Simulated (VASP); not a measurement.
A run of VASP 6.6.1 is set up as follows.

The input INCAR:

```
SYSTEM = C
  PREC = Accurate
  ENCUT = 600
  EDIFF = 1E-7
  ISMEAR = 0
  SIGMA = 0.1
  LREAL = .FALSE.
  LASPH = .TRUE.
  NELM = 120
  ALGO = Normal
  ISIF = 3
  LWAVE = .FALSE.
  LCHARG = .FALSE.
  GGA = PE
  IVDW = 12
  IBRION = 2
  NSW = 50
  EDIFFG = -0.003
  GGA_COMPAT = .FALSE.
  NELMIN = 4
```

Contents of KPOINTS:

```
regular mesh
0
G
  21 21 6
  0 0 0
```

File POSCAR:

```
C
1.0
    2.4748155926      0.0000000000      0.0000000000
   -1.2374077963      2.1432531728      0.0000000000
    0.0000000000      0.0000000000      6.7646020968
C
4
Direct
    0.0000000000      0.0000000000      0.7500000000
    0.0000000000      0.0000000000      0.2500000000
    0.3333333333      0.6666666667      0.7500000000
    0.6666666667      0.3333333333      0.2500000000
```

Potentials or basis: VASP PAW PBE potentials, release 64 (C).

Command:

```bash
$ cat potpaw_PBE.64/C/POTCAR > POTCAR
$ mpirun -np 1 vasp_std > vasp.out
```

Task: Estimate the dispersion energy per atom.

Result: -0.157 eV.

Task: What does it give for the space group after relaxing (to 0.1 Å)?

Result: P6_3/mmc (No. 194).

Task: What does it give for the relaxed volume?

Result: 8.78 Å³/atom.

Task: What does it give for the relaxed cell?

Result: a = 2.465 Å, b = 2.465 Å, c = 6.676 Å, α = 90.00°, β = 90.00°, γ = 120.00°.

The path:
| step | energy change (eV) | largest force (eV/Å) | pressure (GPa) | volume (Å³) |
| --- | --- | --- | --- | --- |
| 1 | 0.0000 | 0.0000 | -3.41 | 35.88 |
| 2 | 0.0222 | 0.0000 | 8.48 | 34.90 |
| 3 | -0.0043 | 0.0000 | -0.17 | 35.60 |
| 4 | -0.0043 | 0.0000 | -0.10 | 35.59 |
| 5 | -0.0044 | 0.0000 | -0.09 | 35.55 |
| 6 | -0.0046 | 0.0000 | -0.05 | 35.44 |
| 7 | -0.0049 | 0.0000 | 0.02 | 35.23 |
| 8 | -0.0049 | 0.0000 | 0.06 | 35.12 |
| 9 | -0.0049 | 0.0000 | 0.05 | 35.13 |
| 10 | -0.0049 | 0.0000 | -0.46 | 35.17 |
| 11 | -0.0049 | 0.0000 | 0.00 | 35.13 |

The PBE+D3(BJ) cell relaxation behind this (4 atoms in its input) took 12 min (wall time) on one MPI rank of Intel Xeon 8259CL. The host was shared with other jobs, which can slow a run.
